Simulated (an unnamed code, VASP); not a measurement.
# SiF: VASP beside the unnamed code

```
Si F
1.0
     0.00000    2.38919    2.38919
     2.38919    0.00000    2.38919
     2.38919    2.38919    0.00000
Si F
1 1
Direct
  0.50000 0.50000 0.50000
  0.00000 0.00000 0.00000
```

Change from the starting cell: species swapped into the MgTe type (Fm-3m, No. 225).

Alike in both runs: task relaxation of cell and atoms; functional PBE; k mesh 7 × 7 × 7; occupations gaussian, width 0.2 eV; no spin polarisation.

```csv
,VASP,unnamed code
version,VASP 6.6.1,unnamed code
potentials or method,"VASP PAW PBE potentials, release 64 (Si, F), cutoff 600 eV","scalar-relativistic, plane waves, PAW"
valence electrons in the cell,11,11
```

The unnamed code gave:

```
gap on the k mesh at the Fermi level, each at its own relaxed structure (eV) : none
relaxed volume (Å³/atom)                                                     : 15.90
relaxed cell length with the largest relative difference (Å)                 : 3.556
```

Task: Estimate VASP's values.

Result: gap on the k mesh at the Fermi level, each at its own relaxed structure (eV): none; relaxed volume (Å³/atom): 15.93; relaxed cell length with the largest relative difference (Å): 3.558.

A gap of «none» marks a metal or a gap that the smearing closes.

Noted on VASP's run: the volume moved by over 15 %.

How long it took:

- unnamed code: 2.1 s of wall time on 1 thread of an Intel Xeon 6975P-C (Granite Rapids), started by `dft run input.yaml --threads 1 --pin off --max-ram 2560MiB --backend cpu --events-out ev --progress --plain --runs-dir out`.

Each run was timed once on a shared host, so it is rough. The unnamed code's time covers its whole relaxation, of 5 steps. The unnamed code was a development build.
